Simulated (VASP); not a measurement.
Wanted: the native input for a VASP 6.6.1 run.

- Task: single point
- Functional: PBE
- Potentials or basis: VASP PAW PBE potentials, release 64 (K_sv, Al, Pb_d)
- Cutoff: 500 eV
- k mesh: 4 × 4 × 2
- Occupations: gaussian, width 0.2 eV
- Spin: no spin polarisation
- Dipole correction: no
- Further INCAR settings: ALGO = Normal; EDIFF = 1e-06; NBANDS = 32

The structure of KAl3Pb2 lies in POSCAR:

```
KAl3Pb2
1.0
    5.3970072472      0.0000000036      0.0000000000
   -2.6985036267      4.6739453787      0.0000000000
    0.0000000000      0.0000000000     10.1345366325
K Al Pb
1 3 2
Direct
    0.0000000000      0.0000000000      0.0000000000
    0.5000000000      0.0000000000      0.5000000000
    0.0000000000      0.5000000000      0.5000000000
    0.5000000000      0.5000000000      0.5000000000
    0.0000000000      0.0000000000      0.3454654983
    0.0000000000      0.0000000000      0.6545345017
```

The cell was generated, and may not be a known phase.

The input as run:

INCAR

```
SYSTEM = KAl3Pb2
PREC = Accurate
ENCUT = 500
EDIFF = 1E-6
ISMEAR = 0
SIGMA = 0.2
LREAL = .False.
LASPH = .True.
NELM = 120
ALGO = Normal
ISIF = 2
LWAVE = .False.
LCHARG = .True.
GGA = PE
LELF = .True.
LVHAR = .True.
NBANDS = 32
GGA_COMPAT = .False.
```

KPOINTS

```
Automatic mesh
0
Gamma
  4 4 2
  0 0 0
```

Potentials or basis: VASP PAW PBE potentials, release 64 (K_sv, Al, Pb_d).

Run with:

```bash
$ cat potpaw_PBE.64/K_sv/POTCAR potpaw_PBE.64/Al/POTCAR potpaw_PBE.64/Pb_d/POTCAR > POTCAR
$ mpirun -np 1 vasp_std > vasp.out
```

It gave:

```
Pressure               : 0.4 GPa
Largest force          : 0.008 eV/Å
Band gap on the k mesh : zero (bands 23 and 24 overlap by 1.31 eV)
```

Caveat: spin-orbit coupling is left out, which moves the levels of the heavy elements.

Run time: 99 s on 1 thread of Intel Xeon 8481C (shared host), peak memory 0.37 GiB.
